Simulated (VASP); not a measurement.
# Zr3AlN4 (P4/mmm) in VASP: single point with r2SCAN

Aim: the single point of Zr3AlN4 with r2SCAN.

All numbers are computed with VASP 6.6.1; they aren't measurements. Logs are shortened: lines on timing, memory, paths and dates and some standing lists are left out, and cuts for length are marked.

### 1 The cell of the first run

It takes space group P4/mmm (No. 123, tetragonal). Conventional cell: a = 3.215 Å, b = 3.215 Å, c = 8.976 Å, α = 90.00°, β = 90.00°, γ = 90.00°. Within 3.0 Å of Zr (site symmetry 4mm) lie 6 N at 2.23 to 2.28 Å. Zr (site symmetry 4/mmm) has 6 N at 2.27 to 2.47 Å within 3.0 Å. Al (site symmetry 4/mmm) has 6 N at 2.02 to 2.27 Å within 2.7 Å. N (site symmetry 4mm) has 1 Al at 2.02 Å and 5 Zr at 2.28 to 2.47 Å within 2.7 Å. N (site symmetry 4/mmm) has 2 Zr at 2.23 Å and 4 Al at 2.27 Å and 12 N at 3.04 to 3.21 Å within 3.3 Å. Within 3.0 Å of N (site symmetry 4/mmm) lie 6 Zr at 2.26 to 2.27 Å.

### 2 Single point, r2SCAN

POSCAR

```
Zr3AlN4
1.0
    3.2149150000      0.0000000000      0.0000000000
    0.0000000000      3.2149150000      0.0000000000
    0.0000000000      0.0000000000      8.9764450000
Zr Al N
3 1 4
Direct
    0.5000000000      0.5000000000      0.7513500000
    0.0000000000      0.0000000000      0.5000000000
    0.5000000000      0.5000000000      0.2486500000
    0.0000000000      0.0000000000      0.0000000000
    0.0000000000      0.0000000000      0.2251340000
    0.5000000000      0.5000000000      0.0000000000
    0.0000000000      0.0000000000      0.7748660000
    0.5000000000      0.5000000000      0.5000000000
```

INCAR.step1

```
ALGO = Normal ; EDIFF = 1E-5
ENCUT = 660 ; GGA = PE
GGA_COMPAT = False ; ISMEAR = 0
LASPH = True ; LCHARG = False
LREAL = False ; LWAVE = True
NBANDS = 40 ; NELM = 120
PREC = Accurate ; SIGMA = 0.1
```

INCAR.step2

```
ALGO = Normal ; EDIFF = 1E-6
ENCUT = 660 ; GGA_COMPAT = False
ISIF = 2 ; ISMEAR = 0
ISTART = 1 ; LASPH = True
LCHARG = False ; LMIXTAU = True
LREAL = False ; LWAVE = False
METAGGA = R2SCAN ; NBANDS = 40
NELM = 120 ; PREC = Accurate
SIGMA = 0.1
```

KPOINTS

```
k-points
0
Gamma
  6 6 2
```

Potentials or basis: VASP PAW PBE potentials, release 64 (Zr_sv, Al, N).

On the command line:

```bash
cat potpaw_PBE.64/Zr_sv/POTCAR potpaw_PBE.64/Al/POTCAR potpaw_PBE.64/N/POTCAR > POTCAR
cp INCAR.step1 INCAR
mpirun -np 1 vasp_std > vasp.out
cp INCAR.step2 INCAR
mpirun -np 1 vasp_std > vasp.out
```

OUTCAR:

```text
EDIFF = 1E-6
   ENCUT = 660
   ISIF = 2
   ISMEAR = 0
   ISTART = 1
   LASPH = True
   LREAL = False
   METAGGA = R2SCAN
   NELM = 120
   PREC = Accurate

 ion  position               nearest neighbor table
   1  0.500  0.500  0.751-   6 2.23   8 2.26   7 2.28   7 2.28   7 2.28   7 2.28   4 3.19   4 3.19
                             4 3.19   4 3.19   2 3.20   2 3.20   2 3.20   2 3.20
   2  0.000  0.000  0.500-   8 2.27   8 2.27   8 2.27   8 2.27   5 2.47   7 2.47   3 3.20   3 3.20
                             1 3.20   3 3.20   1 3.20   1 3.20   3 3.20   1 3.20
   3  0.500  0.500  0.249-   6 2.23   8 2.26   5 2.28   5 2.28   5 2.28   5 2.28   4 3.19   4 3.19
                             4 3.19   4 3.19   2 3.20   2 3.20   2 3.20   2 3.20
   4  0.000  0.000  0.000-   5 2.02   7 2.02   6 2.27   6 2.27   6 2.27   6 2.27   3 3.19   3 3.19
                             1 3.19   3 3.19   1 3.19   1 3.19   3 3.19   1 3.19
   5  0.000  0.000  0.225-   4 2.02   3 2.28   3 2.28   3 2.28   3 2.28   2 2.47
   6  0.500  0.500  0.000-   1 2.23   3 2.23   4 2.27   4 2.27   4 2.27   4 2.27
   7  0.000  0.000  0.775-   4 2.02   1 2.28   1 2.28   1 2.28   1 2.28   2 2.47
   8  0.500  0.500  0.500-   1 2.26   3 2.26   2 2.27   2 2.27   2 2.27   2 2.27

  LATTYP: Found a simple tetragonal cell.
 ALAT       =     3.2149150000
 C/A-ratio  =     2.7921251417

  Lattice vectors:

 A1 = (   3.2149150000,   0.0000000000,   0.0000000000)
 A2 = (   0.0000000000,   3.2149150000,   0.0000000000)
 A3 = (   0.0000000000,   0.0000000000,   8.9764450000)

Analysis of symmetry for initial positions (statically):
=====================================================================
 Subroutine PRICEL returns:
 Original cell was already a primitive cell.

 Routine SETGRP: Setting up the symmetry group for a
 simple tetragonal supercell.

 Subroutine GETGRP returns: Found 16 space group operations
 (whereof 16 operations were pure point group operations)
 out of a pool of 16 trial point group operations.

The static configuration has the point symmetry D_4h.

Analysis of symmetry for dynamics (positions and initial velocities):
=====================================================================
 Subroutine PRICEL returns:
 Original cell was already a primitive cell.

 Routine SETGRP: Setting up the symmetry group for a
 simple tetragonal supercell.

 Subroutine GETGRP returns: Found 16 space group operations
 (whereof 16 operations were pure point group operations)
 out of a pool of 16 trial point group operations.

The dynamic configuration has the point symmetry D_4h.

 Subroutine INISYM returns: Found 16 space group operations
 (whereof 16 operations are pure point group operations),
 and found     1 'primitive' translations

----------------------------------------------------------------------------------------

                                     Primitive cell

  volume of cell :      92.7776

  direct lattice vectors                    reciprocal lattice vectors
     3.214915000  0.000000000  0.000000000     0.311050214  0.000000000  0.000000000
     0.000000000  3.214915000  0.000000000     0.000000000  0.311050214  0.000000000
     0.000000000  0.000000000  8.976445000     0.000000000  0.000000000  0.111402677

  length of vectors
     3.214915000  3.214915000  8.976445000     0.311050214  0.311050214  0.111402677

  position of ions in fractional coordinates (direct lattice)
     0.500000000  0.500000000  0.751350000
     0.000000000  0.000000000  0.500000000
     0.500000000  0.500000000  0.248650000
     0.000000000  0.000000000  0.000000000
     0.000000000  0.000000000  0.225134000
     0.500000000  0.500000000  0.000000000
     0.000000000  0.000000000  0.774866000
     0.500000000  0.500000000  0.500000000

  ion indices of the primitive-cell ions
   primitive index   ion index
                 1           1
                 2           2
                 3           3
                 4           4
                 5           5
                 6           6
                 7           7
                 8           8

----------------------------------------------------------------------------------------

 KPOINTS: k-points

Automatic generation of k-mesh.
 Grid dimensions read from file:
 generate k-points for:    6    6    2

 Generating k-lattice:

  Cartesian coordinates                     Fractional coordinates (reciprocal lattice)
     0.051841702  0.000000000  0.000000000     0.166666667  0.000000000  0.000000000
     0.000000000  0.051841702  0.000000000     0.000000000  0.166666667  0.000000000
     0.000000000  0.000000000  0.055701338     0.000000000  0.000000000  0.500000000

  Length of vectors
     0.051841702  0.051841702  0.055701338

  Shift w.r.t. Gamma in fractional coordinates (k-lattice)
     0.000000000  0.000000000  0.000000000

 Subroutine IBZKPT returns following result:
 ===========================================

 Found     20 irreducible k-points:

 Following reciprocal coordinates:
            Coordinates               Weight
  0.000000  0.000000  0.000000      1.000000
  0.166667  0.000000  0.000000      4.000000
  0.333333  0.000000  0.000000      4.000000
  0.500000  0.000000  0.000000      2.000000
  0.166667  0.166667  0.000000      4.000000
  0.333333  0.166667  0.000000      8.000000
[... 12 lines left out ...]
  0.500000  0.333333  0.500000      4.000000
  0.500000  0.500000  0.500000      1.000000
   k-points           NKPTS =     20   k-points in BZ     NKDIM =     20   number of bands    NBANDS=     40
   number of dos      NEDOS =    301   number of ions     NIONS =      8
   total plane-waves  NPLWV =  62720
   dimension x,y,z NGX =    28 NGY =   28 NGZ =   80
   dimension x,y,z NGXF=    56 NGYF=   56 NGZF=  160
   ions per type =               3   1   4
   NGX,Y,Z   is equivalent  to a cutoff of  14.48, 14.48, 14.82 a.u.
   NGXF,Y,Z  is equivalent  to a cutoff of  28.96, 28.96, 29.63 a.u.
 SYSTEM =  unknown system
   PREC   = accura    normal or accurate (medium, high low for compatibility)
   ISTART =      1    job   : 0-new  1-cont  2-samecut
   ICHARG =      0    charge: 1-file 2-atom 10-const
   ISPIN  =      1    spin polarized calculation?
   LNONCOLLINEAR =      F non collinear calculations
   LSORBIT =      F    spin-orbit coupling
   LASPH  =      T    aspherical Exc in radial PAW
   ENCUT  =  660.0 eV  48.51 Ry    6.96 a.u.   6.73  6.73 18.80*2*pi/ulx,y,z
   NELM   =    120;   NELMIN=  2; NELMDL=  0     # of ELM steps
   EDIFF  = 0.1E-05   stopping-criterion for ELM
   LREAL  =      F    real-space projection
   EDIFFG = 0.1E-04   stopping-criterion for IOM
   NSW    =      0    number of steps for IOM
   IBRION =     -1    ionic relax: 0-MD 1-quasi-New 2-CG
   NFREE  =      0    steps in history (QN), initial steepest desc. (CG)
   ISIF   =      2    stress and relaxation
   ISYM   =      2    0-nonsym 1-usesym 2-fastsym
   POTIM  = 0.5000    time-step for ionic-motion
   TEBEG  =    0.0;   TEEND  =   0.0 temperature during run
   PSTRESS=    0.0 pullay stress
   NELECT =      59.0000    total number of electrons
   NUPDOWN=      -1.0000    fix difference up-down
   EMIN   =  10.00;   EMAX   =-10.00  energy-range for DOS
   EFERMI =   0.00;   METHOD = LEGACY
   ISMEAR =     0;   SIGMA  =   0.10  broadening in eV -4-tet -1-fermi 0-gaus
   EFERMI_NEDOS =   21; number of points for ismear=-14 and -15
   IALGO  =     38    algorithm
   IMIX   =      4    mixing-type and parameters
     AMIX     =   0.40;   BMIX     =  1.00
     AMIX_MAG =   1.60;   BMIX_MAG =  1.00
  volume/ion in A,a.u.               =      11.60        78.26
  Fermi-wavevector in a.u.,A,eV,Ry     =   1.407811  2.660377 26.965823  1.981932
  Thomas-Fermi vector in A             =   2.530032
   LORBIT       =      0    0 simple, 1 ext, 2 COOP (PROOUT), +10 PAW based schemes
   METAGGA = R2SCAN    functional components
   LHFCALC =     F    Hartree Fock is set to
   AEXX    =    0.0000 exact exchange contribution
   IVDW    =     0    specifies the selected vdW correction
   LEPSILON=     F    determine dielectric tensor
   LRPA    =     F    only Hartree local field effects (RPA)
 non-spin polarized calculation
 Gauss-broadening in eV      SIGMA  =   0.10
  energy-cutoff  :      660.00
  volume of cell :       92.78
 maximum number of plane-waves:      3612
 NGX is ok and might be reduce to    28

 number of electron      59.0000001 magnetization

 Free energy of the ion-electron system (eV)
  ---------------------------------------------------
  ext. energy  EPLUGINS =         0.00000000
  ---------------------------------------------------
  free energy    TOTEN  =      -125.14826745 eV

  energy without entropy =     -125.13971171  energy(sigma->0) =     -125.14398958

 E-fermi :  11.6765     XC(G=0): -12.9923

 val. band max:       11.6212201518   @ k =   0.1667   0.0000   0.0000
 cond. band min:      11.6925289359   @ k =   0.1667   0.0000   0.5000
 fundamental gap:      0.0713087841
 Fermi energy:        11.6765240262

 k-point     1 :       0.0000    0.0000    0.0000
  band No.  band energies     occupation
      1     -39.8566      2.00000
      2     -39.8099      2.00000
      3     -39.6781      2.00000
      4     -17.6154      2.00000
      5     -17.4026      2.00000
      6     -17.0891      2.00000
[... 32 lines left out ...]
     39      14.8691      0.00000
     40      14.8691      0.00000

 k-point     2 :       0.1667    0.0000    0.0000
  band No.  band energies     occupation
      1     -39.8341      2.00000
      2     -39.7962      2.00000
      3     -39.6731      2.00000
      4     -17.5886      2.00000
      5     -17.5138      2.00000
      6     -17.2119      2.00000
[... 763 lines left out ...]
     39      16.0035      0.00000
     40      16.9143      0.00000

 k-point    20 :       0.5000    0.5000    0.5000
  band No.  band energies     occupation
      1     -39.7034      2.00000
      2     -39.7034      2.00000
      3     -39.6149      2.00000
      4     -17.6786      2.00000
      5     -17.6786      2.00000
      6     -17.4841      2.00000
[... 32 lines left out ...]
     39      16.3315      0.00000
     40      16.3820      0.00000

------------------------ aborting loop because EDIFF is reached ----------------------------------------

  FORCE on cell =-STRESS in cart. coord.  units (eV):
  Direction    XX          YY          ZZ          XY          YZ          ZX
  --------------------------------------------------------------------------------------
  -------------------------------------------------------------------------------------
  Total       -3.1488627     -3.1488627     -3.1027144      0.0000000      0.0000000      0.0000000
  in kB      -54.3777128    -54.3777128    -53.5807779      0.0000000      0.0000000      0.0000000
  external PRESSURE =     -54.1120678 kB  Pullay stress =       0.0000000 kB

 VOLUME and BASIS-vectors are now :
 -----------------------------------------------------------------------------
  energy-cutoff  :      660.00
  volume of cell :       92.78
      direct lattice vectors                 reciprocal lattice vectors
     3.214915000  0.000000000  0.000000000     0.311050214  0.000000000  0.000000000
     0.000000000  3.214915000  0.000000000     0.000000000  0.311050214  0.000000000
     0.000000000  0.000000000  8.976445000     0.000000000  0.000000000  0.111402677

 POSITION                                       TOTAL-FORCE (eV/Angst)
 -----------------------------------------------------------------------------------
      1.60746      1.60746      6.74445        -0.000000      0.000000      0.031210
      0.00000      0.00000      4.48822        -0.000000     -0.000000      0.000000
      1.60746      1.60746      2.23199         0.000000      0.000000     -0.031210
      0.00000      0.00000      0.00000        -0.000000     -0.000000      0.000000
      0.00000      0.00000      2.02090        -0.000000     -0.000000     -0.133297
      1.60746      1.60746      0.00000        -0.000000     -0.000000      0.000000
      0.00000      0.00000      6.95554        -0.000000     -0.000000      0.133297
      1.60746      1.60746      4.48822        -0.000000     -0.000000      0.000000
 -----------------------------------------------------------------------------------
    total drift:                                0.000000      0.000000     -0.000000

  FREE ENERGIE OF THE ION-ELECTRON SYSTEM (eV)
  ---------------------------------------------------
  free  energy   TOTEN  =      -125.1482674475 eV

  energy  without entropy=     -125.1397117052  energy(sigma->0) =     -125.14398958
```

Run time: 5.6 min. Hardware: 1 thread of Intel Xeon 8481C, shared host; peak memory 0.3 GiB.

What came out:

```
Free energy            : -125.1483 eV
Pressure               : -5.4 GPa
Largest force          : 0.133 eV/Å
Band gap on the k mesh : zero (an odd number of electrons rules out a gap without spin polarisation)
```

Forces in eV/Å, atoms in the order of the input:
```
Zr   0.000  0.000  0.031
Zr   0.000  0.000  0.000
Zr   0.000  0.000 -0.031
Al   0.000  0.000  0.000
N    0.000  0.000 -0.133
N    0.000  0.000  0.000
N    0.000  0.000  0.133
N    0.000  0.000  0.000
```

Caveat: the cell stands under tension; the PAW data sets were made with another functional, which shifts forces and pressure a little; an odd number of electrons without spin polarisation forces a metal; a magnetic or distorted state may lie lower.

The gap in the log of VASP goes by the Fermi energy; the results here count the filled bands.